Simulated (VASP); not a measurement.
A run of VASP 6.6.1:

The input INCAR:

```
SYSTEM = LiAl32
ALGO     = Normal         ! electronic algorithm
EDIFF    = 1E-6           ! SCF threshold, eV
ENCUT    = 520            ! plane-wave cutoff, eV
GGA      = PE             ! functional
ISIF     = 2              ! what is computed and relaxed
ISMEAR   = 0              ! smearing method
LASPH    = .TRUE.         ! aspherical terms in the spheres
LCHARG   = .FALSE.        ! write CHGCAR
LREAL    = Auto         
LWAVE    = .FALSE.        ! write WAVECAR
NBANDS   = 72             ! bands
NELM     = 80             ! most SCF steps
PREC     = Accurate       ! precision mode
SIGMA    = 0.1            ! smearing width, eV
```

KPOINTS

```
k-points
0
G
  3 3 3
  0 0 0
```

Contents of POSCAR:

```
LiAl32
1.0
    8.1000000000      0.0000000000      0.0000000000
    0.0000000000      8.1000000000      0.0000000000
    0.0000000000      0.0000000000      8.1000000000
Al Li
32 1
Direct
    0.5006020988      0.0083702469     -0.0011241975
    0.7602292593      0.2531016049     -0.0014586420
    0.7458464198      0.0081877778      0.2523779012
    0.0060771605      0.0072591358     -0.0013843210
    0.2522923457      0.2498012346     -0.0012246914
    0.5039349383      0.4895456790     -0.0012013580
    0.7582512346      0.7602564198     -0.0012927160
    0.2618656790      0.0008125926      0.2574982716
    0.5056241975      0.2635135802      0.2388179012
    0.7583238272      0.5086420988      0.2411238272
    0.4765775309     -0.1431875309      0.4991429630
    0.7735600000      0.2881217284      0.4983549383
    0.7454467901      0.0078924691      0.7446928395
    0.0053616049      0.5020479012     -0.0013434568
    0.2443455556      0.7541083951     -0.0011072840
    0.0089295062      0.2516601235      0.2445256790
    0.2508375309      0.5036614815      0.2468614815
    0.5043762963      0.7402765432      0.2115695062
   -0.0080450617      0.0169501235      0.4986334568
    0.2569528395      0.2514767901      0.4986791358
    0.4977708642      0.5141339506      0.4988092593
    0.7775195062      0.7455743210      0.4984520988
    0.2616196296      0.0006932099      0.7401951852
    0.5053286420      0.2632364198      0.7586651852
    0.7581075309      0.5085167901      0.7559958025
   -0.0035003704      0.7587261728      0.2384449383
    0.0133495062      0.4905859259      0.4986532099
    0.1934555556      0.7474816049      0.4987487654
    0.0086434568      0.2515850617      0.7527032099
    0.2506880247      0.5036386420      0.7507023457
    0.5040732099      0.7400907407      0.7864880247
   -0.0036622222      0.7586556790      0.7589216049
    0.5468128395      0.1200075309      0.4984844444
```

Potentials or basis: VASP PAW PBE potentials, release 64 (Al, Li_sv).

Run with:

```bash
$ cat potpaw_PBE.64/Al/POTCAR potpaw_PBE.64/Li_sv/POTCAR > POTCAR
$ mpirun -np 1 vasp_std > vasp.out
```

Hardware: 1 thread of Intel Xeon 8259CL, on a shared host.

Problem. Estimate the wall time of this run.

Solution. It took 21 min on 1 thread of Intel Xeon 8259CL, on a shared host, peak memory 0.63 GiB. Counts: scf iterations 13, k points 14.
